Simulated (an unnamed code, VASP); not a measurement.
**Be: VASP beside the unnamed code**

Contents of INCAR:

```
PREC = Accurate ; ENCUT = 520
EDIFF = 1E-6 ; ISMEAR = 0
SIGMA = 0.1 ; LREAL = F
LASPH = T ; NELM = 60
ALGO = Normal ; ISIF = 2
LWAVE = F ; LCHARG = F
GGA = PS ; NBANDS = 18
```

Contents of KPOINTS:

```
regular mesh
0
Gamma
  6 6 6
```

Contents of POSCAR:

```
Be
1.0
    0.0000000000      3.1461911424      3.1461911424
    3.1461911424      0.0000000000      3.1461911424
    3.1461911424      3.1461911424      0.0000000000
Be
8
Direct
    0.0000000000      0.0000000000      0.0000000000
    0.0000000000      0.0000000000      0.5000000000
    0.0000000000      0.5000000000      0.0000000000
    0.0000000000      0.5000000000      0.5000000000
    0.5000000000      0.0000000000      0.0000000000
    0.5000000000      0.0000000000      0.5000000000
    0.5000000000      0.5000000000      0.0000000000
    0.5000000000      0.5000000000      0.5000000000
```

Input for the unnamed code:

```yaml
crystal:
  lattice:
    - [0.0, 3.1461911424, 3.1461911424]
    - [3.1461911424, 0.0, 3.1461911424]
    - [3.1461911424, 3.1461911424, 0.0]
  atoms:
    - { symbol: Be, position: [0.0, 0.0, 0.0] }
    - { symbol: Be, position: [0.0, 0.0, 0.5] }
    - { symbol: Be, position: [0.0, 0.5, 0.0] }
    - { symbol: Be, position: [0.0, 0.5, 0.5] }
    - { symbol: Be, position: [0.5, 0.0, 0.0] }
    - { symbol: Be, position: [0.5, 0.0, 0.5] }
    - { symbol: Be, position: [0.5, 0.5, 0.0] }
    - { symbol: Be, position: [0.5, 0.5, 0.5] }
basis:
  ecutwfc: 420
kpoints:
  mp_grid: { grid: [6, 6, 6] }
hamiltonian:
  xc: pbesol
scf:
  occupations: { method: gaussian, width: 0.1 }
output:
  forces: true
  stress: true
  eigenvalues: true
```

Alike in both runs: task single point; functional PBEsol; k mesh 6 × 6 × 6; occupations gaussian, width 0.1 eV; no spin polarisation.

```csv
,VASP,unnamed code
version,VASP 6.6.1,unnamed code
potentials or method,"VASP PAW PBE potentials, release 64 (Be), cutoff 520 eV","scalar-relativistic, plane waves, PAW"
valence electrons in the cell,16,16
```

|  | VASP | unnamed code | unnamed code less VASP |
| --- | --- | --- | --- |
| gap on the k mesh at the Fermi level (eV) | none | none | - |
| pressure (GPa) | 0.8 | 0.4 | -0.37 |

VASP's potentials were made for PBE, not for PBEsol. A gap of «none» marks a metal or a gap that the smearing closes.
